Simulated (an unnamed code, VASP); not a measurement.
# TaN: VASP beside the unnamed code

```
CELL_PARAMETERS angstrom
0.00000 0.00000 5.74146
-5.84798 0.00000 0.00000
2.92399 -5.06450 0.00000
ATOMIC_POSITIONS crystal
Ta 0.25000 0.33333 0.16667
Ta 0.75000 0.33333 0.16667
Ta 0.25000 0.33333 0.66667
Ta 0.75000 0.33333 0.66667
Ta 0.25000 0.83333 0.16667
Ta 0.75000 0.83333 0.16667
Ta 0.25000 0.83333 0.66667
Ta 0.75000 0.83333 0.66667
N 0.00000 0.50000 0.00000
N 0.50000 0.50000 0.00000
N 0.00000 0.50000 0.50000
N 0.50000 0.50000 0.50000
N 0.00000 0.00000 0.00000
N 0.50000 0.00000 0.00000
N 0.00000 0.00000 0.50000
N 0.50000 0.00000 0.50000
```

Alike in both runs: functional PBEsol; k mesh 6 × 6 × 6; occupations gaussian, width 0.1 eV; no spin polarisation.

The unnamed code relaxed the structure, and its values are those at the end. VASP's run is a single point on that final structure, the one shown.

```csv
,VASP,unnamed code
version,VASP 6.6.1,unnamed code
potentials or method,"VASP PAW PBE potentials, release 64 (Ta_pv, N)","scalar-relativistic, plane waves, PAW"
plane-wave cutoff (eV),520,420
valence electrons in the cell,128,144
```

```tsv
	VASP	unnamed code	unnamed code less VASP
gap on the k mesh at the Fermi level (eV)	none	none	-
pressure (GPa)	0.8	0.0	-0.83
```

VASP's potentials were made for PBE, not for PBEsol. A gap of «none» marks a metal or a gap that the smearing closes. The functional is the same, so the differences come from potentials, cutoffs and numerics. VASP's potentials hold 128 valence electrons a cell and the unnamed code's 144, so a difference there can come from the potentials and not from the codes.

Neither program's run includes spin-orbit coupling.

Cost of the runs:

|  | VASP | unnamed code |
| --- | --- | --- |
| wall time | not given | 49 s |
| run on | 1 core | 2 threads |
| processor | AMD EPYC 7R13 (Zen 3) | AMD EPYC 7R43 (Zen 3) |
| launch command | `mpirun -np 1 vasp_std > vasp.out` | `dft run input.yaml --threads 2 --pin off --max-ram 5120MiB --backend cpu --events-out ev --progress --plain --runs-dir out` |

Each time is that of a single run on a shared host, so it is rough. The unnamed code's time covers its whole relaxation, of 2 steps. The unnamed code was a development build.
